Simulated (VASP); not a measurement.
# Zn2N (Fd-3m) in VASP: single point with PBE

Aim: the single point of Zn2N with PBE.

Program: VASP 6.6.1. These are calculated values, not measurements. Logs are shortened: lines on timing, memory, paths and dates and some standing lists are left out, and cuts for length are marked.

**1. The cell of the first run**

Symmetry: Fd-3m, No. 227, cubic system. The conventional cell has a = 7.239 Å, b = 7.239 Å, c = 7.239 Å, α = 90.00°, β = 90.00°, γ = 90.00°. Within 2.1 Å of Zn (site symmetry -3m) lie 2 N at 1.57 Å. Within 2.1 Å of N (site symmetry -43m) lie 4 Zn at 1.57 Å.

**2. Single point, PBE**

Contents of INCAR:

```
SYSTEM = Zn2N
PREC     = Accurate       ! precision mode
ENCUT    = 600            ! plane-wave cutoff, eV
EDIFF    = 1E-6           ! SCF threshold, eV
ISMEAR   = 0              ! smearing method
SIGMA    = 0.1            ! smearing width, eV
LREAL    = .False.        ! projectors in reciprocal space
LASPH    = .True.         ! aspherical terms in the spheres
NELM     = 120            ! most SCF steps
ALGO     = Normal         ! electronic algorithm
ISIF     = 2              ! what is computed and relaxed
LWAVE    = .False.        ! write WAVECAR
LCHARG   = .False.        ! write CHGCAR
GGA      = PE             ! functional
NBANDS   = 38             ! bands
GGA_COMPAT= .False.
```

Contents of KPOINTS:

```
regular mesh
0
Gamma
  4 4 4
  0 0 0
```

Contents of POSCAR:

```
Zn2N
1.0
    0.0000000000      3.6195972838      3.6195972838
    3.6195972838      0.0000000000      3.6195972838
    3.6195972838      3.6195972838      0.0000000000
Zn N
4 2
Direct
    0.6250000000      0.6250000000      0.6250000000
    0.1250000000      0.6250000000      0.6250000000
    0.6250000000      0.6250000000      0.1250000000
    0.6250000000      0.1250000000      0.6250000000
    0.5000000000      0.5000000000      0.5000000000
    0.7500000000      0.7500000000      0.7500000000
```

Potentials or basis: VASP PAW PBE potentials, release 64 (Zn, N).

The run is started by

```bash
$ cat potpaw_PBE.64/Zn/POTCAR potpaw_PBE.64/N/POTCAR > POTCAR
$ mpirun -np 1 vasp_std > vasp.out
```

OUTCAR:

```text
SYSTEM = Zn2N
   PREC = Accurate
   ENCUT = 600
   EDIFF = 1E-6
   ISMEAR = 0
   LREAL = .False.
   LASPH = .True.
   NELM = 120
   ISIF = 2
   GGA = PE

 ion  position               nearest neighbor table
   1  0.625  0.625  0.625-   5 1.57   6 1.57   4 2.56   2 2.56   3 2.56   3 2.56   4 2.56   2 2.56

   2  0.125  0.625  0.625-   5 1.57   6 1.57   1 2.56   3 2.56   4 2.56   1 2.56   3 2.56   4 2.56

   3  0.625  0.625  0.125-   5 1.57   6 1.57   1 2.56   1 2.56   2 2.56   4 2.56   4 2.56   2 2.56

   4  0.625  0.125  0.625-   5 1.57   6 1.57   1 2.56   3 2.56   1 2.56   2 2.56   3 2.56   2 2.56

   5  0.500  0.500  0.500-   2 1.57   3 1.57   4 1.57   1 1.57
   6  0.750  0.750  0.750-   2 1.57   3 1.57   4 1.57   1 1.57

  LATTYP: Found a face centered cubic cell.
 ALAT       =     7.2391945676

  Lattice vectors:

 A1 = (   0.0000000000,   3.6195972838,   3.6195972838)
 A2 = (   3.6195972838,   0.0000000000,   3.6195972838)
 A3 = (   3.6195972838,   3.6195972838,   0.0000000000)

Analysis of symmetry for initial positions (statically):
=====================================================================
 Subroutine PRICEL returns:
 Original cell was already a primitive cell.

 Routine SETGRP: Setting up the symmetry group for a
 face centered cubic supercell.

 Subroutine GETGRP returns: Found 48 space group operations
 (whereof 24 operations were pure point group operations)
 out of a pool of 48 trial point group operations.

The static configuration has the point symmetry T_d .
 The point group associated with its full space group is O_h .

Analysis of symmetry for dynamics (positions and initial velocities):
=====================================================================
 Subroutine PRICEL returns:
 Original cell was already a primitive cell.

 Routine SETGRP: Setting up the symmetry group for a
 face centered cubic supercell.

 Subroutine GETGRP returns: Found 48 space group operations
 (whereof 24 operations were pure point group operations)
 out of a pool of 48 trial point group operations.

The dynamic configuration has the point symmetry T_d .
 The point group associated with its full space group is O_h .

 Subroutine INISYM returns: Found 48 space group operations
 (whereof 24 operations are pure point group operations),
 and found     1 'primitive' translations

----------------------------------------------------------------------------------------

                                     Primitive cell

  volume of cell :      94.8442

  direct lattice vectors                    reciprocal lattice vectors
     0.000000000  3.619597284  3.619597284    -0.138136914  0.138136914  0.138136914
     3.619597284  0.000000000  3.619597284     0.138136914 -0.138136914  0.138136914
     3.619597284  3.619597284  0.000000000     0.138136914  0.138136914 -0.138136914

  length of vectors
     5.118883569  5.118883569  5.118883569     0.239260154  0.239260154  0.239260154

  position of ions in fractional coordinates (direct lattice)
     0.625000000  0.625000000  0.625000000
     0.125000000  0.625000000  0.625000000
     0.625000000  0.625000000  0.125000000
     0.625000000  0.125000000  0.625000000
     0.500000000  0.500000000  0.500000000
     0.750000000  0.750000000  0.750000000

  ion indices of the primitive-cell ions
   primitive index   ion index
                 1           1
                 2           2
                 3           3
                 4           4
                 5           5
                 6           6

----------------------------------------------------------------------------------------

 KPOINTS: regular mesh

Automatic generation of k-mesh.
 Grid dimensions read from file:
 generate k-points for:    4    4    4

 Generating k-lattice:

  Cartesian coordinates                     Fractional coordinates (reciprocal lattice)
    -0.034534229  0.034534229  0.034534229     0.250000000  0.000000000  0.000000000
     0.034534229 -0.034534229  0.034534229     0.000000000  0.250000000  0.000000000
     0.034534229  0.034534229 -0.034534229     0.000000000  0.000000000  0.250000000

  Length of vectors
     0.059815039  0.059815039  0.059815039

  Shift w.r.t. Gamma in fractional coordinates (k-lattice)
     0.000000000  0.000000000  0.000000000

 Subroutine IBZKPT returns following result:
 ===========================================

 Found      8 irreducible k-points:

 Following reciprocal coordinates:
            Coordinates               Weight
  0.000000  0.000000  0.000000      1.000000
  0.250000  0.000000  0.000000      8.000000
  0.500000  0.000000  0.000000      4.000000
  0.250000  0.250000  0.000000      6.000000
  0.500000  0.250000  0.000000     24.000000
 -0.250000  0.250000  0.000000     12.000000
  0.500000  0.500000  0.000000      3.000000
 -0.250000  0.500000  0.250000      6.000000
   k-points           NKPTS =      8   k-points in BZ     NKDIM =      8   number of bands    NBANDS=     38
   number of dos      NEDOS =    301   number of ions     NIONS =      6
   total plane-waves  NPLWV =  74088
   dimension x,y,z NGX =    42 NGY =   42 NGZ =   42
   dimension x,y,z NGXF=    84 NGYF=   84 NGZF=   84
   ions per type =               4   2
   NGX,Y,Z   is equivalent  to a cutoff of  13.64, 13.64, 13.64 a.u.
   NGXF,Y,Z  is equivalent  to a cutoff of  27.28, 27.28, 27.28 a.u.
 SYSTEM =  Zn2N
   PREC   = accura    normal or accurate (medium, high low for compatibility)
   ISTART =      0    job   : 0-new  1-cont  2-samecut
   ICHARG =      2    charge: 1-file 2-atom 10-const
   ISPIN  =      1    spin polarized calculation?
   LNONCOLLINEAR =      F non collinear calculations
   LSORBIT =      F    spin-orbit coupling
   LASPH  =      T    aspherical Exc in radial PAW
   ENCUT  =  600.0 eV  44.10 Ry    6.64 a.u.  10.22 10.22 10.22*2*pi/ulx,y,z
   NELM   =    120;   NELMIN=  2; NELMDL= -5     # of ELM steps
   EDIFF  = 0.1E-05   stopping-criterion for ELM
   LREAL  =      F    real-space projection
   EDIFFG = 0.1E-04   stopping-criterion for IOM
   NSW    =      0    number of steps for IOM
   IBRION =     -1    ionic relax: 0-MD 1-quasi-New 2-CG
   NFREE  =      0    steps in history (QN), initial steepest desc. (CG)
   ISIF   =      2    stress and relaxation
   ISYM   =      2    0-nonsym 1-usesym 2-fastsym
   POTIM  = 0.5000    time-step for ionic-motion
   TEBEG  =    0.0;   TEEND  =   0.0 temperature during run
   PSTRESS=    0.0 pullay stress
   NELECT =      58.0000    total number of electrons
   NUPDOWN=      -1.0000    fix difference up-down
   EMIN   =  10.00;   EMAX   =-10.00  energy-range for DOS
   EFERMI =   0.00;   METHOD = LEGACY
   ISMEAR =     0;   SIGMA  =   0.10  broadening in eV -4-tet -1-fermi 0-gaus
   EFERMI_NEDOS =   21; number of points for ismear=-14 and -15
   IALGO  =     38    algorithm
   IMIX   =      4    mixing-type and parameters
     AMIX     =   0.40;   BMIX     =  1.00
     AMIX_MAG =   1.60;   BMIX_MAG =  1.00
  volume/ion in A,a.u.               =      15.81       106.67
  Fermi-wavevector in a.u.,A,eV,Ry     =   1.389570  2.625907 26.271572  1.930906
  Thomas-Fermi vector in A             =   2.513589
   LORBIT       =      0    0 simple, 1 ext, 2 COOP (PROOUT), +10 PAW based schemes
   GGA     = PE    functional components
   LHFCALC =     F    Hartree Fock is set to
   AEXX    =    0.0000 exact exchange contribution
   IVDW    =     0    specifies the selected vdW correction
   LEPSILON=     F    determine dielectric tensor
   LRPA    =     F    only Hartree local field effects (RPA)
 non-spin polarized calculation
 Gauss-broadening in eV      SIGMA  =   0.10
  energy-cutoff  :      600.00
  volume of cell :       94.84
 maximum number of plane-waves:      3218
 NGX is ok and might be reduce to    42
   NGX = 21   NGY = 21   NGZ = 21

 number of electron      57.9999995 magnetization

 Free energy of the ion-electron system (eV)
  ---------------------------------------------------
  ext. energy  EPLUGINS =         0.00000000
  ---------------------------------------------------
  free energy    TOTEN  =        -5.31721884 eV

  energy without entropy =       -5.25861719  energy(sigma->0) =       -5.28791802

 E-fermi :   3.6465     XC(G=0):  -9.7277

 val. band max:        3.6252560154   @ k =  -0.2500   0.5000   0.2500
 cond. band min:       3.6469631260   @ k =   0.2500   0.2500   0.0000
 fundamental gap:      0.0217071106
 Fermi energy:         3.6465138100

 k-point     1 :       0.0000    0.0000    0.0000
  band No.  band energies     occupation
      1     -18.8175      2.00000
      2     -15.6827      2.00000
      3     -10.6337      2.00000
      4     -10.6337      2.00000
      5     -10.6337      2.00000
      6      -7.1694      2.00000
[... 30 lines left out ...]
     37       7.9549      0.00000
     38       9.5977      0.00000

 k-point     2 :       0.2500    0.0000    0.0000
  band No.  band energies     occupation
      1     -18.5789      2.00000
      2     -16.1763      2.00000
      3     -10.4843      2.00000
      4     -10.4843      2.00000
      5     -10.0279      2.00000
      6      -7.3585      2.00000
[... 30 lines left out ...]
     37       9.1369      0.00000
     38      10.9831      0.00000

 k-point     3 :       0.5000    0.0000    0.0000
  band No.  band energies     occupation
      1     -18.2285      2.00000
      2     -16.7457      2.00000
      3     -10.3015      2.00000
      4     -10.3015      2.00000
      5      -9.0535      2.00000
      6      -8.3305      2.00000
[... 30 lines left out ...]
     37      10.1784      0.00000
[... 125 lines left out ...]
 k-point     7 :       0.5000    0.5000    0.0000
  band No.  band energies     occupation
      1     -17.5544      2.00000
      2     -17.5544      2.00000
      3      -9.9094      2.00000
      4      -9.9094      2.00000
      5      -8.7174      2.00000
      6      -8.7174      2.00000
[... 30 lines left out ...]
     37      10.9991      0.00000
     38      10.9991      0.00000

 k-point     8 :      -0.2500    0.5000    0.2500
  band No.  band energies     occupation
      1     -17.5542      2.00000
      2     -17.5542      2.00000
      3      -9.9347      2.00000
      4      -9.9347      2.00000
      5      -8.5860      2.00000
      6      -8.5860      2.00000
[... 30 lines left out ...]
     37      11.0017      0.00000
     38      11.0017      0.00000

------------------------ aborting loop because EDIFF is reached ----------------------------------------

  FORCE on cell =-STRESS in cart. coord.  units (eV):
  Direction    XX          YY          ZZ          XY          YZ          ZX
  --------------------------------------------------------------------------------------
  -------------------------------------------------------------------------------------
  Total       53.6140848     53.6140848     53.6140848      0.0000000     -0.0000000      0.0000000
  in kB      905.6882284    905.6882284    905.6882284      0.0000000     -0.0000000      0.0000000
  external PRESSURE =     905.6882284 kB  Pullay stress =       0.0000000 kB

 VOLUME and BASIS-vectors are now :
 -----------------------------------------------------------------------------
  energy-cutoff  :      600.00
  volume of cell :       94.84
      direct lattice vectors                 reciprocal lattice vectors
     0.000000000  3.619597284  3.619597284    -0.138136914  0.138136914  0.138136914
     3.619597284  0.000000000  3.619597284     0.138136914 -0.138136914  0.138136914
     3.619597284  3.619597284  0.000000000     0.138136914  0.138136914 -0.138136914

 POSITION                                       TOTAL-FORCE (eV/Angst)
 -----------------------------------------------------------------------------------
      4.52450      4.52450      4.52450        -0.000000     -0.000000     -0.000000
      4.52450      2.71470      2.71470        -0.000000     -0.000000     -0.000000
      2.71470      2.71470      4.52450        -0.000000     -0.000000     -0.000000
      2.71470      4.52450      2.71470        -0.000000     -0.000000     -0.000000
      3.61960      3.61960      3.61960         0.000000      0.000000      0.000000
      5.42940      5.42940      5.42940        -0.000000     -0.000000      0.000000
 -----------------------------------------------------------------------------------
    total drift:                                0.000000      0.000000      0.000000

  FREE ENERGIE OF THE ION-ELECTRON SYSTEM (eV)
  ---------------------------------------------------
  free  energy   TOTEN  =        -5.3172188395 eV

  energy  without entropy=       -5.2586171912  energy(sigma->0) =       -5.28791802
```

Wall time 36 s (1 thread of Intel Xeon 8481C, shared host); peak memory 0.25 GiB.

Results:

* Free energy: -5.3172 eV
* Pressure: 90.6 GPa
* Band gap on the k mesh: zero (bands 29 and 30 overlap by 0.50 eV)

Caveat: the k points lie up to 0.38 Å⁻¹ apart.

The gap in the log of VASP goes by the Fermi energy; the results here count the filled bands.